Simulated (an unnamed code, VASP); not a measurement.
This is a calculation of MoS2 for VASP 6.6.1.

Contents of INCAR:

```
SYSTEM = MoS2
  PREC = Accurate
  ENCUT = 600
  EDIFF = 1E-7
  ISMEAR = -1
  SIGMA = 0.05
  LREAL = .FALSE.
  LASPH = .TRUE.
  NELM = 100
  ALGO = Normal
  ISIF = 3
  LWAVE = .FALSE.
  LCHARG = .FALSE.
  GGA = PE
  IVDW = 12
  IBRION = 2
  NSW = 60
  EDIFFG = -0.01
```

KPOINTS

```
regular mesh
0
G
  10 10 2
  0 0 0
```

File POSCAR:

```
MoS2
1.0
    3.1841260822      0.0000000000      0.0000000000
   -1.5920630411      2.7575340760      0.0000000000
    0.0000000000      0.0000000000     17.3345999500
Mo S
1 2
Direct
    0.0000000000      0.0000000000      0.0000000000
    0.3333333333      0.6666666667      0.9105070200
    0.3333333333      0.6666666667      0.0894929800
```

Potentials or basis: VASP PAW PBE potentials, release 64 (Mo_sv, S).

Run with:

```console
$ cat potpaw_PBE.64/Mo_sv/POTCAR potpaw_PBE.64/S/POTCAR > POTCAR
$ mpirun -np 1 vasp_std > vasp.out
```

Task: Set up the same calculation for the unnamed code. Potentials there: unnamed-code PAW.

Result: As run (the cutoff follows the program's own potentials):

The input input.yaml:

```yaml
crystal:
  lattice:
    - [3.1841260822, 0.0, 0.0]
    - [-1.5920630411, 2.757534076, 0.0]
    - [0.0, 0.0, 17.33459995]
  atoms:
    - { symbol: Mo, position: [0.0, 0.0, 0.0] }
    - { symbol: S, position: [0.3333333333, 0.6666666667, 0.91050702] }
    - { symbol: S, position: [0.3333333333, 0.6666666667, 0.08949298] }
hamiltonian:
  xc: pbe
  pseudopotentials: { kind: paw }
  dispersion: d3bj
kpoints:
  mp_grid: { grid: [10, 10, 2] }
scf:
  occupations: { method: fermi_dirac, width: 0.05 }
output:
  forces: true
  stress: true
  eigenvalues: true
relax:
  f_tol: 0.01
  max_steps: 40
  cell: { stress_tol: 0.05 }
```

Potentials or basis: unnamed-code PAW.

Launch:

```bash
$ dft run input.yaml --threads 2 --pin off --max-ram 5632MiB --backend cpu --events-out ev --progress --plain --runs-dir out
```

Both were run:

|  | VASP | unnamed code | unnamed code less VASP |
| --- | --- | --- | --- |
| gap on the k mesh at the Fermi level, each at its own relaxed structure (eV) | 2.00 | 1.30 | -0.701 |
| relaxed volume (Å³/atom) | 50.05 | 19.14 | -30.906 |
| relaxed cell length with the largest relative difference (Å) | 17.436 | 6.687 | -10.7487 |

One of these differences is far larger than is usual between the two programs; its cause wasn't traced.

Noted on the unnamed code's run: the volume moved by over 15 %; the plane-wave basis is chosen anew once the cell has moved, so the energies of steps on either side of that aren't comparable.

Cost of the runs:

- unnamed code: 149 s of wall time on 2 threads of an Arm Neoverse V1, started by `dft run input.yaml --threads 2 --pin off --max-ram 5632MiB --backend cpu --events-out ev --progress --plain --runs-dir out`.

Each time is that of a single run on a shared host, so it is rough. The unnamed code's time covers its whole relaxation, of 36 steps. The unnamed code was a development build.
